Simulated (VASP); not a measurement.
A run of VASP 6.6.1 is set up as follows.

File INCAR:

```
PREC     = Accurate       # precision mode
ENCUT    = 550            # plane-wave cutoff, eV
EDIFF    = 1E-7           # SCF threshold, eV
ISMEAR   = 0              # smearing method
SIGMA    = 0.1            # smearing width, eV
LREAL    = False          # projectors in reciprocal space
LASPH    = True           # aspherical terms in the spheres
NELM     = 300            # most SCF steps
ALGO     = All            # electronic algorithm
ISIF     = 3              # what is computed and relaxed
LWAVE    = False          # write WAVECAR
LCHARG   = False          # write CHGCAR
GGA      = PE             # functional
IBRION   = 2              # ionic algorithm
NSW      = 90             # ionic steps
EDIFFG   = -0.04          # ionic threshold
GGA_COMPAT= False        
NELMIN   = 4            
ISEARCH  = 1            
KPAR     = 4
```

File KPOINTS:

```
Automatic mesh
0
Gamma
  4 4 4
```

The input POSCAR:

```
Ti
1.0
    4.1091489800      0.0000000000      0.0000000000
    0.0000000000      4.1091489800      0.0000000000
    0.0000000000      0.0000000000      4.1091489800
Ti
4
Direct
    0.0299999900      0.0299999900      0.0299999900
    0.4700000100      0.9700000100      0.5299999900
    0.5299999900      0.4700000100      0.9700000100
    0.9700000100      0.5299999900      0.4700000100
```

Potentials or basis: VASP PAW PBE potentials, release 64 (Ti_sv).

Run with:

```sh
$ cat potpaw_PBE.64/Ti_sv/POTCAR > POTCAR
$ mpirun -np 4 vasp_std > vasp.out
```

(1) What does it give for the space group after relaxing (to 0.1 Å)?

(2) What does it give for the relaxed volume?

## Answers

(1) Fm-3m (No. 225).

(2) 17.33 Å³/atom.

Caveat: the k points lie up to 0.38 Å⁻¹ apart in the final cell, too coarse for converged energies and pressures of a metal.

Timing: the PBE cell relaxation behind this (4 atoms in its input) took 85 s of wall time on 4 MPI ranks of AMD EPYC 7R13 (Zen 3). The host was shared, so the time is rough.
